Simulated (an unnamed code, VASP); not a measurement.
Mg2Ti2O3: VASP beside the unnamed code

```xyz
7
Lattice="2.9507 0.0000 0.0000 -1.4754 2.5554 0.0000 0.0000 0.0000 10.1727" Properties=species:S:1:pos:R:3 pbc="T T T"
Mg    0.0000    1.7036    1.3129
Mg    1.4754    0.8518    8.8597
Ti    1.4754    0.8518    3.9869
Ti    0.0000    1.7036    6.1858
O     0.0000    0.0000    2.6047
O     0.0000    0.0000    7.5679
O     0.0000    0.0000    0.0000
```

Alike in both runs: task relaxation of cell and atoms; functional PBE; k mesh 12 × 12 × 4; occupations gaussian, width 0.1 eV; no spin polarisation.

```csv
,VASP,unnamed code
version,VASP 6.6.1,unnamed code
potentials or method,"VASP PAW PBE potentials, release 64 (Mg, Ti_sv, O)","scalar-relativistic, plane waves, PAW"
plane-wave cutoff (eV),600,420
valence electrons in the cell,46,62
```

|  | VASP | unnamed code | unnamed code less VASP |
| --- | --- | --- | --- |
| gap on the k mesh at the Fermi level, each at its own relaxed structure (eV) | none | none | - |
| relaxed volume (Å³/atom) | 10.92 | 10.95 | +0.030 |
| relaxed length of the cell vector where the two differ most in proportion (Å) | 2.950 | 2.953 | +0.0029 |

A gap of «none» marks a metal or a gap that the smearing closes. VASP's potentials hold 46 valence electrons a cell and the unnamed code's 62, so a difference there can come from the potentials and not from the codes.

Run times:

- unnamed code: 27 s of wall time on 1 thread of an Intel Xeon 6975P-C (Granite Rapids), started by `dft run input.yaml --threads 1 --pin off --max-ram 2560MiB --backend cpu --events-out ev --progress --plain --runs-dir out`.

Each run was timed once on a shared host, so it is rough. The unnamed code's time covers its whole relaxation, of 5 steps. The unnamed code was a development build. These times show the scale of the cost.
